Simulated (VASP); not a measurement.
# Ta (P6_3/mmc) in VASP: further runs, part 2 of 2

VASP 6.6.1. The steps go on from the part before.

### 4 Single point, r2SCAN

This run uses another cell than the first one, of 19.78 Å³/atom.

POSCAR reads:

```
Ta
1.0
    3.0484495144      0.0000000000      0.0000000000
   -1.5242247572      2.6400347216      0.0000000000
    0.0000000000      0.0000000000      9.8318513652
Ta
4
Direct
    0.0000000000      0.0000000000      0.0000000000
    0.0000000000      0.0000000000      0.5000000000
    0.3333333333      0.6666666667      0.7500000000
    0.6666666667      0.3333333333      0.2500000000
```

INCAR.step1 reads:

```
SYSTEM = Ta
  ALGO = Normal
  EDIFF = 1E-4
  ENCUT = 520
  GGA = PE
  ISMEAR = 0
  LASPH = .TRUE.
  LCHARG = .FALSE.
  LREAL = .FALSE.
  LWAVE = .TRUE.
  NBANDS = 30
  NELM = 80
  PREC = Accurate
  SIGMA = 0.1
```

INCAR.step2 reads:

```
SYSTEM = Ta
  ALGO = Normal
  EDIFF = 1E-6
  ENCUT = 520
  ISIF = 2
  ISMEAR = 0
  ISTART = 1
  LASPH = .TRUE.
  LCHARG = .FALSE.
  LMIXTAU = .TRUE.
  LREAL = .FALSE.
  LWAVE = .FALSE.
  METAGGA = R2SCAN
  NBANDS = 30
  NELM = 80
  PREC = Accurate
  SIGMA = 0.1
```

KPOINTS reads:

```
k-points
0
G
  6 6 2
  0 0 0
```

Potentials or basis: VASP PAW PBE potentials, release 64 (Ta_pv).

Command:

```bash
cat potpaw_PBE.64/Ta_pv/POTCAR > POTCAR
cp INCAR.step1 INCAR
mpirun -np 1 vasp_std > vasp.out
cp INCAR.step2 INCAR
mpirun -np 1 vasp_std > vasp.out
```

OUTCAR:

```text
SYSTEM = Ta
   EDIFF = 1E-6
   ENCUT = 520
   ISIF = 2
   ISMEAR = 0
   ISTART = 1
   LASPH = .TRUE.
   LREAL = .FALSE.
   METAGGA = R2SCAN
   NELM = 80
   PREC = Accurate

 ion  position               nearest neighbor table
   1  0.000  0.000  0.000-   3 3.02   4 3.02   3 3.02   4 3.02   4 3.02   3 3.02
   2  0.000  0.000  0.500-   3 3.02   4 3.02   3 3.02   4 3.02   4 3.02   3 3.02
   3  0.333  0.667  0.750-   1 3.02   2 3.02   1 3.02   2 3.02   1 3.02   2 3.02
   4  0.667  0.333  0.250-   1 3.02   2 3.02   1 3.02   2 3.02   1 3.02   2 3.02

  LATTYP: Found a hexagonal cell.
 ALAT       =     3.0484495144
 C/A-ratio  =     3.2251973729

  Lattice vectors:

 A1 = (   3.0484495144,   0.0000000000,   0.0000000000)
 A2 = (  -1.5242247572,   2.6400347216,   0.0000000000)
 A3 = (   0.0000000000,   0.0000000000,   9.8318513652)

Analysis of symmetry for initial positions (statically):
=====================================================================
 Subroutine PRICEL returns:
 Original cell was already a primitive cell.

 Routine SETGRP: Setting up the symmetry group for a
 hexagonal supercell.

 Subroutine GETGRP returns: Found 24 space group operations
 (whereof 12 operations were pure point group operations)
 out of a pool of 24 trial point group operations.

The static configuration has the point symmetry D_3d.
 The point group associated with its full space group is D_6h.

Analysis of symmetry for dynamics (positions and initial velocities):
=====================================================================
 Subroutine PRICEL returns:
 Original cell was already a primitive cell.

 Routine SETGRP: Setting up the symmetry group for a
 hexagonal supercell.

 Subroutine GETGRP returns: Found 24 space group operations
 (whereof 12 operations were pure point group operations)
 out of a pool of 24 trial point group operations.

The dynamic configuration has the point symmetry D_3d.
 The point group associated with its full space group is D_6h.

 Subroutine INISYM returns: Found 24 space group operations
 (whereof 12 operations are pure point group operations),
 and found     1 'primitive' translations

----------------------------------------------------------------------------------------

                                     Primitive cell

  volume of cell :      79.1269

  direct lattice vectors                    reciprocal lattice vectors
     3.048449514  0.000000000  0.000000000     0.328035611  0.189391448  0.000000000
    -1.524224757  2.640034722  0.000000000     0.000000000  0.378782897  0.000000000
     0.000000000  0.000000000  9.831851365     0.000000000  0.000000000  0.101710244

  length of vectors
     3.048449514  3.048449514  9.831851365     0.378782897  0.378782897  0.101710244

  position of ions in fractional coordinates (direct lattice)
     0.000000000  0.000000000  0.000000000
     0.000000000  0.000000000  0.500000000
     0.333333333  0.666666667  0.750000000
     0.666666667  0.333333333  0.250000000

  ion indices of the primitive-cell ions
   primitive index   ion index
                 1           1
                 2           2
                 3           3
[... 30 lines left out ...]
  0.000000  0.000000  0.000000      1.000000
  0.166667 -0.000000  0.000000      6.000000
  0.333333  0.000000  0.000000      6.000000
  0.500000 -0.000000  0.000000      3.000000
  0.166667  0.166667  0.000000      6.000000
  0.333333  0.166667  0.000000     12.000000
  0.333333  0.333333  0.000000      2.000000
  0.000000  0.000000  0.500000      1.000000
  0.166667 -0.000000  0.500000      6.000000
  0.333333  0.000000  0.500000      6.000000
  0.500000 -0.000000  0.500000      3.000000
  0.166667  0.166667  0.500000      6.000000
  0.333333  0.166667  0.500000     12.000000
  0.333333  0.333333  0.500000      2.000000
   k-points           NKPTS =     14   k-points in BZ     NKDIM =     14   number of bands    NBANDS=     30
   number of dos      NEDOS =    301   number of ions     NIONS =      4
   total plane-waves  NPLWV =  46080
   dimension x,y,z NGX =    24 NGY =   24 NGZ =   80
   dimension x,y,z NGXF=    48 NGYF=   48 NGZF=  160
   ions per type =               4
   NGX,Y,Z   is equivalent  to a cutoff of  13.09, 13.09, 13.53 a.u.
   NGXF,Y,Z  is equivalent  to a cutoff of  26.18, 26.18, 27.05 a.u.
 SYSTEM =  Ta
   PREC   = accura    normal or accurate (medium, high low for compatibility)
   ISTART =      1    job   : 0-new  1-cont  2-samecut
   ICHARG =      0    charge: 1-file 2-atom 10-const
   ISPIN  =      1    spin polarized calculation?
   LNONCOLLINEAR =      F non collinear calculations
   LSORBIT =      F    spin-orbit coupling
   LASPH  =      T    aspherical Exc in radial PAW
   ENCUT  =  520.0 eV  38.22 Ry    6.18 a.u.   5.67  5.67 18.28*2*pi/ulx,y,z
   NELM   =     80;   NELMIN=  2; NELMDL=  0     # of ELM steps
   EDIFF  = 0.1E-05   stopping-criterion for ELM
   LREAL  =      F    real-space projection
   EDIFFG = 0.1E-04   stopping-criterion for IOM
   NSW    =      0    number of steps for IOM
   IBRION =     -1    ionic relax: 0-MD 1-quasi-New 2-CG
   NFREE  =      0    steps in history (QN), initial steepest desc. (CG)
   ISIF   =      2    stress and relaxation
   ISYM   =      2    0-nonsym 1-usesym 2-fastsym
   POTIM  = 0.5000    time-step for ionic-motion
   TEBEG  =    0.0;   TEEND  =   0.0 temperature during run
   PSTRESS=    0.0 pullay stress
   NELECT =      44.0000    total number of electrons
   NUPDOWN=      -1.0000    fix difference up-down
   EMIN   =  10.00;   EMAX   =-10.00  energy-range for DOS
   EFERMI =   0.00;   METHOD = LEGACY
   ISMEAR =     0;   SIGMA  =   0.10  broadening in eV -4-tet -1-fermi 0-gaus
   EFERMI_NEDOS =   21; number of points for ismear=-14 and -15
   IALGO  =     38    algorithm
   IMIX   =      4    mixing-type and parameters
     AMIX     =   0.40;   BMIX     =  1.00
     AMIX_MAG =   1.60;   BMIX_MAG =  1.00
  volume/ion in A,a.u.               =      19.78       133.49
  Fermi-wavevector in a.u.,A,eV,Ry     =   1.346225  2.543997 24.658144  1.812322
  Thomas-Fermi vector in A             =   2.474074
   LORBIT       =      0    0 simple, 1 ext, 2 COOP (PROOUT), +10 PAW based schemes
   METAGGA = R2SCAN    functional components
   LHFCALC =     F    Hartree Fock is set to
   AEXX    =    0.0000 exact exchange contribution
   IVDW    =     0    specifies the selected vdW correction
   LEPSILON=     F    determine dielectric tensor
   LRPA    =     F    only Hartree local field effects (RPA)
 non-spin polarized calculation
 Gauss-broadening in eV      SIGMA  =   0.10
  energy-cutoff  :      520.00
  volume of cell :       79.13
 maximum number of plane-waves:      2148
 NGX is ok and might be reduce to    24

 number of electron      44.0000005 magnetization

 Free energy of the ion-electron system (eV)
  ---------------------------------------------------
  ext. energy  EPLUGINS =         0.00000000
  ---------------------------------------------------
  free energy    TOTEN  =      -192.99912721 eV

  energy without entropy =     -192.96282937  energy(sigma->0) =     -192.98097829

 E-fermi :   5.0682     XC(G=0): -13.2287

 val. band max:        5.0584511216   @ k =   0.3333   0.0000   0.0000
 cond. band min:       5.0684052284   @ k =   0.3333   0.1667   0.5000
 fundamental gap:      0.0099541067
 Fermi energy:         5.0681542608

 k-point     1 :       0.0000    0.0000    0.0000
  band No.  band energies     occupation
      1     -30.9057      2.00000
      2     -30.4786      2.00000
      3     -30.4404      2.00000
      4     -30.1662      2.00000
      5     -30.1662      2.00000
      6     -30.1208      2.00000
[... 451 lines left out ...]
     29       9.8618      0.00000
     30       9.8620      0.00000

------------------------ aborting loop because EDIFF is reached ----------------------------------------

  FORCE on cell =-STRESS in cart. coord.  units (eV):
  Direction    XX          YY          ZZ          XY          YZ          ZX
  --------------------------------------------------------------------------------------
  -------------------------------------------------------------------------------------
  Total       -5.8968243     -5.8968243     -3.9291463     -0.0000000      0.0000000      0.0000000
  in kB     -119.4001349   -119.4001349    -79.5581780     -0.0000000      0.0000000      0.0000000
  external PRESSURE =    -106.1194826 kB  Pullay stress =       0.0000000 kB

 VOLUME and BASIS-vectors are now :
 -----------------------------------------------------------------------------
  energy-cutoff  :      520.00
  volume of cell :       79.13
      direct lattice vectors                 reciprocal lattice vectors
     3.048449514  0.000000000  0.000000000     0.328035611  0.189391448  0.000000000
    -1.524224757  2.640034722  0.000000000     0.000000000  0.378782897  0.000000000
     0.000000000  0.000000000  9.831851365     0.000000000  0.000000000  0.101710244

 POSITION                                       TOTAL-FORCE (eV/Angst)
 -----------------------------------------------------------------------------------
      0.00000      0.00000      0.00000         0.000000      0.000000      0.000000
      0.00000      0.00000      4.91593         0.000000      0.000000      0.000000
     -0.00000      1.76002      7.37389         0.000000      0.000000      0.000000
      1.52422      0.88001      2.45796        -0.000000     -0.000000     -0.000000
 -----------------------------------------------------------------------------------
    total drift:                                0.000000      0.000000     -0.000000

  FREE ENERGIE OF THE ION-ELECTRON SYSTEM (eV)
  ---------------------------------------------------
  free  energy   TOTEN  =      -192.9991272131 eV

  energy  without entropy=     -192.9628293715  energy(sigma->0) =     -192.98097829
```

It took 3 min on 1 thread of Oxide Virtual Turin-like, shared host; peak memory 0.18 GiB.

Results:

| Quantity | Value |
| --- | --- |
| Free energy | -192.9991 eV |
| Pressure | -10.6 GPa |
| Band gap on the k mesh | zero (bands 22 and 23 overlap by 1.17 eV) |

Stress tensor (GPa, compression positive):
```
-11.94   0.00   0.00
  0.00 -11.94   0.00
  0.00   0.00  -7.96
```

Levels at points of the mesh, in eV from the Fermi level:
| k point | band 20 | band 21 | band 22 | band 23 | band 24 | band 25 |
| --- | --- | --- | --- | --- | --- | --- |
| (0.00, 0.00, 0.00) | 0.27 | 0.30 | 0.30 | 0.36 | 0.56 | 0.88 |
| (0.50, 0.00, 0.00) | -0.79 | -0.76 | 0.22 | 0.84 | 1.07 | 1.91 |
| (0.00, 0.00, 0.50) | 0.08 | 0.44 | 0.44 | 0.44 | 0.44 | 0.69 |
| (0.50, 0.00, 0.50) | -0.87 | 0.21 | 0.21 | 0.74 | 0.74 | 1.13 |

Caveat: the k points lie up to 0.40 Å⁻¹ apart, too coarse for converged energies and pressures of a metal; the PAW data sets were made with another functional, which shifts forces and pressure a little; spin-orbit coupling is left out, which moves the levels of the heavy elements.

### 5 Overview

```tsv
potentials or basis	cell	k mesh	cutoff (eV)	gap on the mesh (eV)	pressure (GPa)
VASP PAW PBE potentials, release 64 (Ta_sv_GW)	a = 4.595, b = 4.595, c = 4.831 Å, angles 90.0, 90.0, 120.0°, 4 atoms, atomic positions A	12 × 12 × 10	550	none	-0.6
VASP PAW PBE potentials, release 64 (Ta_pv)	a = 2.949, b = 2.949, c = 9.837 Å, angles 90.0, 90.0, 120.0°, 4 atoms, atomic positions B	6 × 6 × 2	520	none	0.6
VASP PAW PBE potentials, release 64 (Ta_pv)	a = 3.048, b = 3.048, c = 9.832 Å, angles 90.0, 90.0, 120.0°, 4 atoms, atomic positions B	6 × 6 × 2	520	none	-10.6
```

Alike in all rows: task single point; level r2SCAN; no spin polarisation; smearing gaussian 0.1 eV.

Caveats: some runs use coarse meshes; the PAW data sets were made with another functional, which shifts forces and pressure a little; spin-orbit coupling is left out, which moves the levels of the heavy elements.

Total energies depend on the potentials used, so only differences within one code and one set of settings carry meaning.

The gap in the log of VASP goes by the Fermi energy; the results here count the filled bands.